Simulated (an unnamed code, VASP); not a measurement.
PbF6: VASP beside the unnamed code

```
CELL_PARAMETERS angstrom
-3.12803 3.12803 3.12803
3.12803 -3.12803 3.12803
3.12803 3.12803 -3.12803
ATOMIC_POSITIONS crystal
Pb 0.00000 0.00000 0.00000
F 0.00000 0.66802 0.66802
F 0.00000 0.33198 0.33198
F 0.66802 0.00000 0.66802
F 0.33198 0.00000 0.33198
F 0.66802 0.66802 0.00000
F 0.33198 0.33198 0.00000
```

Alike in both runs: functional PBE; k mesh 4 × 4 × 4; occupations gaussian, width 0.1 eV; no spin polarisation.

The unnamed code relaxed the structure, and its values are those at the end. VASP's run is a single point on that final structure, the one shown.

```csv
,VASP,unnamed code
version,VASP 6.6.1,unnamed code
potentials or method,"VASP PAW PBE potentials, release 64 (Pb_d, F_h)","scalar-relativistic, plane waves, PAW"
plane-wave cutoff (eV),1350,420
valence electrons in the cell,56,56
```

VASP gave:

```
gap on the k mesh at the Fermi level (eV) : none
pressure (GPa)                            : -0.1
rms of the force components (eV/Å)        : 0.025
```

Question: Which values does the unnamed code return?

Answer: gap on the k mesh at the Fermi level (eV): none; pressure (GPa): 0.2; rms of the force components (eV/Å): 0.000.

A gap of «none» marks a metal or a gap that the smearing closes.

Neither program's run includes spin-orbit coupling.

Run times:

|  | VASP | unnamed code |
| --- | --- | --- |
| wall time | not given | 12 s |
| run on | 1 core | 1 thread |
| processor | AMD EPYC 9R45 (Zen 5) | Intel Xeon Platinum 8488C (Sapphire Rapids) |
| launch command | `mpirun -np 1 vasp_std > vasp.out` | `dft run input.yaml --threads 1 --pin off --max-ram 2048MiB --backend cpu --events-out ev --progress --plain --runs-dir out` |

Each run was timed once on a shared host, so it is rough. The unnamed code's time covers its whole relaxation, of 8 steps. The unnamed code was a development build. These times show the scale of the cost.
